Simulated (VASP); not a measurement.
Write the native input for VASP 6.6.1 that does the following.

- Task: single point
- Functional: PBE
- Potentials or basis: VASP PAW PBE potentials, release 64 (S, Ta_pv, Ga_d, N)
- Cutoff: 520 eV
- k mesh: 12 × 12 × 1
- Occupations: gaussian, width 0.04 eV
- Spin: no spin polarisation
- Dipole correction: yes
- Further INCAR settings: ALGO = Normal; EDIFF = 1e-06; NBANDS = 28; NELMDL = -8

The structure of TaGaS2N (an interface model) lies in POSCAR:

```
TaGaS2N
1.0
    3.2593666036      0.0000000000      0.0000000000
   -1.6296833018      2.8226942789      0.0000000000
    0.0000000000      0.0000000000     21.3200000000
S Ta Ga N
2 1 1 1
Direct
    0.6666666667      0.3333333333      0.3553284578
    0.6666666667      0.3333333333      0.5039094764
    0.3333333333      0.6666666667      0.4296891824
    0.3333333333      0.6666666667      0.6400694094
    0.0000000000      0.0000000000      0.6422980331
```

The input as run:

INCAR

```
PREC = Accurate ; ENCUT = 520
EDIFF = 1E-6 ; ISMEAR = 0
SIGMA = 0.04 ; LREAL = False
LASPH = True ; NELM = 120
ALGO = Normal ; ISIF = 2
LWAVE = False ; LCHARG = False
LDIPOL = True ; IDIPOL = 3
DIPOL = 0.5 0.5 0.514 ; GGA = PE
NBANDS = 28 ; GGA_COMPAT = False
NELMDL = -8
```

KPOINTS

```
Automatic mesh
0
Gamma
  12 12 1
```

Potentials or basis: VASP PAW PBE potentials, release 64 (S, Ta_pv, Ga_d, N).

Command:

```console
$ cat potpaw_PBE.64/S/POTCAR potpaw_PBE.64/Ta_pv/POTCAR potpaw_PBE.64/Ga_d/POTCAR potpaw_PBE.64/N/POTCAR > POTCAR
$ mpirun -np 1 vasp_std > vasp.out
```

Results of the run:

The largest force is 0.117 eV/Å. The band gap on the k mesh is zero (an odd number of electrons rules out a gap without spin polarisation).

Caveat: spin-orbit coupling is left out, which moves the levels of the heavy elements; an odd number of electrons without spin polarisation forces a metal; a magnetic or distorted state may lie lower.

Wall time 3.7 min on 1 thread of Intel Xeon 8481C, with other jobs on the host, peak memory 0.37 GiB.
